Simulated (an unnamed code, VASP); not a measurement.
One calculation of Y2HfF, two programs

INCAR

```
PREC = Accurate
ENCUT = 600
EDIFF = 1E-6
ISMEAR = 0
SIGMA = 0.1
LREAL = F
LASPH = T
NELM = 60
ALGO = Normal
ISIF = 3
LWAVE = F
LCHARG = F
GGA = PE
IBRION = 2
NSW = 90
EDIFFG = -0.04
```

The input KPOINTS:

```
regular mesh
0
Gamma
  6 6 6
```

The input POSCAR:

```
Y2HfF
1.0
   -2.1937707600      2.1937707600      4.1004535100
    2.1937707600     -2.1937707600      4.1004535100
    2.1937707600      2.1937707600     -4.1004535100
Y Hf F
2 1 1
Direct
    0.7500000000      0.2500000000      0.5000000000
    0.2500000000      0.7500000000      0.5000000000
    0.0000000000      0.0000000000      0.0000000000
    0.5000000000      0.5000000000      0.0000000000
```

Input for the unnamed code:

```yaml
crystal:
  lattice:
    - [-2.19377076, 2.19377076, 4.10045351]
    - [2.19377076, -2.19377076, 4.10045351]
    - [2.19377076, 2.19377076, -4.10045351]
  atoms:
    - { symbol: "Y", position: [0.75, 0.25, 0.5] }
    - { symbol: "Y", position: [0.25, 0.75, 0.5] }
    - { symbol: Hf, position: [0.0, 0.0, 0.0] }
    - { symbol: F, position: [0.5, 0.5, 0.0] }
basis:
  ecutwfc: 420
kpoints:
  mp_grid: { grid: [6, 6, 6] }
hamiltonian:
  xc: pbe
scf:
  occupations: { method: gaussian, width: 0.1 }
  lower_state_search: "off"
output:
  forces: true
  stress: true
  eigenvalues: true
relax:
  adjacent_minimum: "off"
  f_tol: 0.04
  max_steps: 70
  cell: { stress_tol: 0.4 }
```

Alike in both runs: task relaxation of cell and atoms; functional PBE; k mesh 6 × 6 × 6; occupations gaussian, width 0.1 eV; no spin polarisation.

|  | VASP | unnamed code |
| --- | --- | --- |
| version | VASP 6.6.1 | unnamed code |
| potentials or method | VASP PAW PBE potentials, release 64 (Y_sv, Hf_pv, F) | scalar-relativistic, plane waves, PAW |
| plane-wave cutoff (eV) | 600 | 420 |
| valence electrons in the cell | 39 | 55 |

```csv
,VASP,unnamed code,unnamed code less VASP
"gap on the k mesh at the Fermi level, each at its own relaxed structure (eV)",none,none,-
relaxed volume (Å³/atom),24.62,24.67,+0.045
relaxed length of the cell vector where the two differ most in proportion (Å),5.539,5.535,-0.0041
```

A gap of «none» marks a metal or a gap that the smearing closes. VASP's potentials hold 39 valence electrons a cell and the unnamed code's 55, so a difference there can come from the potentials and not from the codes.

Spin-orbit coupling is off throughout. Noted on VASP's run: the volume moved by over 15 %.

Cost of the runs:

|  | unnamed code | VASP |
| --- | --- | --- |
| wall time | 11 s | not given |
| run on | 1 thread | 1 core |
| processor | AMD EPYC 9R45 (Zen 5) | Intel Xeon 6975P-C (Granite Rapids) |
| launch command | `dft run input.yaml --threads 1 --pin off --max-ram 2560MiB --backend cpu --events-out ev --progress --plain --runs-dir out` | `mpirun -np 1 vasp_std > vasp.out` |

Each time is that of a single run on a host shared with other jobs, which can slow it. The unnamed code's time covers its whole relaxation, of 7 steps. The unnamed code was a development build. These times show the scale of the cost.
